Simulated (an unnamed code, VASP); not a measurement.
**One calculation of KBr, two programs**

```
K Br
1.0
     0.00000    3.27452    3.27452
     3.27452    0.00000    3.27452
     3.27452    3.27452    0.00000
K Br
1 1
Direct
  0.00000 0.00000 0.00000
  0.50000 0.50000 0.50000
```

Alike in both runs: functional PBEsol; k mesh 12 × 12 × 12; occupations fermi-dirac, width 0.05 eV; no spin polarisation.

The unnamed code relaxed the structure, and its values are those at the end. VASP's run is a single point on that final structure, the one shown.

|  | VASP | unnamed code |
| --- | --- | --- |
| version | VASP 6.6.1 | unnamed code |
| potentials or method | VASP PAW PBE potentials, release 64 (K_sv, Br) | PAW with the unnamed code's default frozen-core files, scalar-relativistic |
| plane-wave cutoff (eV) | 520 | 420 |
| valence electrons in the cell | 16 | 16 |

The unnamed code gave:

* gap on the k mesh at the Fermi level (eV): 4.34
* pressure (GPa): 0.0

Problem. What did VASP give for the same quantities?

Solution. gap on the k mesh at the Fermi level (eV): 4.34; pressure (GPa): 0.1.

VASP's potentials were made for PBE, not for PBEsol.

Time and hardware:

|  | unnamed code | VASP |
| --- | --- | --- |
| wall time | 14 s | not given |
| run on | 1 thread | 1 core |
| processor | Arm Neoverse V1 | AMD EPYC 9755 |
| launch command | `dft run input.yaml --threads 1 --pin off --max-ram 3072MiB --backend cpu --events-out ev --progress --plain --runs-dir out` | `mpirun -np 1 vasp_std > vasp.out` |

Each time is that of a single run on a shared host, so it is rough. The unnamed code's time covers its whole relaxation, of 4 steps. The unnamed code was a development build. These times show the scale of the cost.
